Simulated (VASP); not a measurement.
Set up this calculation in VASP 6.6.1, as the native input.

```yaml
Task: relaxation of cell and atoms
Functional: PBE
Potentials_or_basis: VASP PAW PBE potentials, release 64 (Sb, Pt)
Cutoff: 600 eV
k_mesh: 8 × 8 × 6
Occupations: gaussian, width 0.1 eV
Spin: no spin polarisation
Dipole_correction: no
Further_INCAR_settings: ALGO = Normal; EDIFF = 1e-06; IBRION = 2; EDIFFG = -0.015; NSW = 80; ISIF = 3
```

The structure of Sb2Pt lies in POSCAR:

```
Sb2Pt
1.0
    3.3213421086      3.3213421086      0.0000000000
   -3.3213421086      3.3213421086      0.0000000000
    0.0000000000      0.0000000000      6.6426842172
Sb Pt
4 2
Direct
    0.5000000000      0.0000000000      0.2500000000
    0.0000000000      0.5000000000      0.7500000000
    0.5000000000      0.0000000000      0.7500000000
    1.0000000000      0.5000000000      0.2500000000
    0.0000000000      1.0000000000      0.0000000000
    0.5000000000      0.5000000000      0.5000000000
```

One way to write it, as run:

INCAR

```
SYSTEM = Sb2Pt
PREC = Accurate
ENCUT = 600
EDIFF = 1E-6
ISMEAR = 0
SIGMA = 0.1
LREAL = .False.
LASPH = .True.
NELM = 100
ALGO = Normal
ISIF = 3
LWAVE = .False.
LCHARG = .False.
GGA = PE
IBRION = 2
NSW = 80
EDIFFG = -0.015
```

KPOINTS

```
regular mesh
0
Gamma
  8 8 6
  0 0 0
```

Potentials or basis: VASP PAW PBE potentials, release 64 (Sb, Pt).

Command:

```sh
$ cat potpaw_PBE.64/Sb/POTCAR potpaw_PBE.64/Pt/POTCAR > POTCAR
$ mpirun -np 1 vasp_std > vasp.out
```

Results of the run:

| Quantity | Value |
| --- | --- |
| Relaxed volume | 24.38 Å³/atom |
| Relaxed cell | a = 4.695 Å, b = 4.695 Å, c = 6.635 Å, α = 90.00°, β = 90.00°, γ = 90.00° |
| Space group after relaxing (to 0.1 Å) | Fm-3m (No. 225) |
| Energy gained by relaxing | 0.0 meV/atom |
| Ionic steps | 4 |
| Pressure after relaxing | 0.0 GPa |
| Band gap on the k mesh | zero (bands 20 and 21 overlap by 1.95 eV) |

Caveat: spin-orbit coupling is left out, which moves the levels of the heavy elements.

It took 5.4 min on 1 thread of Intel(R) Xeon(R) 6975P-C (Granite Rapids), with other jobs on the host, peak memory 0.46 GiB.
